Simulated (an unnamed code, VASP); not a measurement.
**Two plane-wave programs on NaI**

File INCAR:

```
SYSTEM = NaI
PREC = Accurate ; ENCUT = 520
EDIFF = 1E-6 ; ISMEAR = -1
SIGMA = 0.02 ; LREAL = .FALSE.
LASPH = .TRUE. ; NELM = 60
ALGO = Normal ; ISIF = 2
LWAVE = .FALSE. ; LCHARG = .TRUE.
GGA = PE ; LELF = .TRUE.
LVHAR = .TRUE. ; NBANDS = 14
```

File KPOINTS:

```
regular mesh
0
G
  6 6 6
  0 0 0
```

File POSCAR:

```
NaI
1.0
    4.0350687143     -0.0216301256     -0.0216301256
   -0.0216301256      4.0350687143     -0.0216301256
   -0.0216301256     -0.0216301256      4.0350687143
Na I
1 1
Direct
    0.0000000000      0.0000000000      0.0000000000
    0.5000000000      0.5000000000      0.5000000000
```

Input for the unnamed code:

```yaml
crystal:
  lattice:
    - [4.0350687143, -0.0216301256, -0.0216301256]
    - [-0.0216301256, 4.0350687143, -0.0216301256]
    - [-0.0216301256, -0.0216301256, 4.0350687143]
  atoms:
    - { symbol: Na, position: [0.0, 0.0, 0.0] }
    - { symbol: I, position: [0.5, 0.5, 0.5] }
kpoints:
  mp_grid: { grid: [6, 6, 6] }
  band_path:
    path:
      - [0.0, 0.0, 0.0]
      - [0.0, 0.5, 0.0]
      - [0.5, 0.5, 0.0]
      - [0.5, 0.5, 0.5]
      - [0.0, 0.5, 0.5]
    npoints: 1
hamiltonian:
  xc: pbe
scf:
  occupations: { method: fermi_dirac, width: 0.02 }
  n_extra_bands: 4
output:
  forces: true
  stress: true
  eigenvalues: true
```

Change from the starting cell: epitaxial_111 strain +0.4%.

Alike in both runs: task single point; functional PBE; k mesh 6 × 6 × 6; occupations fermi-dirac, width 0.02 eV; no spin polarisation.

|  | VASP | unnamed code |
| --- | --- | --- |
| version | VASP 6.6.1 | unnamed code |
| potentials or method | VASP PAW PBE potentials, release 64 (Na_pv, I) | plane waves, PAW |
| plane-wave cutoff (eV) | 520 | 420 |
| valence electrons in the cell | 14 | 26 |

|  | VASP | unnamed code | unnamed code less VASP |
| --- | --- | --- | --- |
| gap on the k mesh at the Fermi level (eV) | 2.31 | 2.31 | +0.003 |
| pressure (GPa) | 0.4 | 0.4 | -0.01 |

With one functional, cell and mesh, what is left measures potentials, basis and numerics. VASP's potentials hold 14 valence electrons a cell and the unnamed code's 26, so a difference there can come from the potentials and not from the codes.

Neither program's run includes spin-orbit coupling.

Time and hardware:

- unnamed code: 1.9 s of wall time on 4 threads of an Arm Neoverse N1, started by `dft run input.yaml --threads 4 --pin off --max-ram 3686MiB --backend cpu --events-out ev --progress --plain --runs-dir out`.

Each time is that of a single run on a shared host, so it is rough. A time includes anything else that the run computed. The unnamed code was a development build. These times show the scale of the cost.
